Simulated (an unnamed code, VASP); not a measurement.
One calculation of Ta, two programs

```
Ta
1.0
     0.00000    3.28205   -3.28205
    -3.28205    0.00000    3.28205
     1.64102    1.64102    1.64102
Ta
3
Cartesian
  0.0000 0.0000 0.0000
  -1.6410 1.6410 1.6410
  0.0000 3.2820 0.0000
```

Alike in both runs: task single point; functional PBEsol; k mesh 9 × 9 × 13; occupations fermi-dirac, width 0.05 eV; no spin polarisation.

|  | VASP | unnamed code |
| --- | --- | --- |
| version | VASP 6.6.1 | unnamed code |
| potentials or method | VASP PAW PBE potentials, release 64 (Ta_pv), cutoff 520 eV | all-electron LAPW, scalar-relativistic |

|  | VASP | unnamed code | unnamed code less VASP |
| --- | --- | --- | --- |
| pressure (GPa) | 0.1 | -0.2 | -0.30 |

VASP's potentials were made for PBE, not for PBEsol. The unnamed code ran all-electron here, and VASP with PAW potentials.

Spin-orbit coupling is off throughout.

Time and hardware:

|  | VASP | unnamed code |
| --- | --- | --- |
| wall time | not given | 51 s |
| run on | 1 core | 2 threads |
| processor | Intel Xeon Platinum 8259CL (Skylake/Cascade Lake) | Intel Xeon Platinum 8488C (Sapphire Rapids) |
| launch command | `mpirun -np 1 vasp_std > vasp.out` | `dft run input.yaml --threads 2 --pin off --max-ram 4096MiB --backend cpu --events-out ev --progress --plain --runs-dir out` |

Each time is that of a single run on a shared host, so it is rough. A run may also have computed things that aren't shown. The unnamed code was a development build.
